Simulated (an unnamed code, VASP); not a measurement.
GdN in VASP and in the unnamed code

```
Gd N
1.0
     0.00000    2.48658    2.48658
     2.48658    0.00000    2.48658
     2.48658    2.48658    0.00000
Gd N
1 1
Direct
  0.00000 0.00000 0.00000
  0.50000 0.50000 0.50000
```

Alike in both runs: task single point; functional r2SCAN; k mesh 12 × 12 × 12; occupations gaussian, width 0.05 eV; collinear spin.

|  | VASP | unnamed code |
| --- | --- | --- |
| version | VASP 6.6.1 | unnamed code |
| potentials or method | VASP PAW PBE potentials, release 64 (Gd, N) | scalar-relativistic, plane waves, PAW |
| plane-wave cutoff (eV) | 520 | 500 |
| valence electrons in the cell | 23 | 23 |

|  | VASP | unnamed code | unnamed code less VASP |
| --- | --- | --- | --- |
| gap on the k mesh at the Fermi level (eV) | none | none | - |
| pressure (GPa) | 0.0 | 0.0 | +0.03 |
| net moment per atom (μB) | 3.50 | 3.50 | 0.000 |
| size of the moment on the site where the two differ most (μB) | 6.79 | 6.93 | +0.137 |

VASP's potentials were made for PBE, not for r2SCAN. Site moments also hang on the region over which each program counts them. A gap of «none» marks a metal or a gap that the smearing closes. The unnamed code's warnings: stability check not made.

Neither program's run includes spin-orbit coupling.

Run times:

|  | VASP | unnamed code |
| --- | --- | --- |
| wall time | not given | 8.2 s |
| run on | 1 core | 4 threads |
| processor | Intel Xeon 6975P-C (Granite Rapids) | AMD EPYC 7R43 (Zen 3) |
| launch command | `mpirun -np 1 vasp_std > vasp.out` | `dft run input.yaml --threads 4 --pin off --max-ram 10240MiB --backend cpu --events-out ev --progress --plain --runs-dir out` |

Each time is that of a single run on a shared host, so it is rough. A time includes anything else that the run computed. The unnamed code was a development build. These times show the scale of the cost.
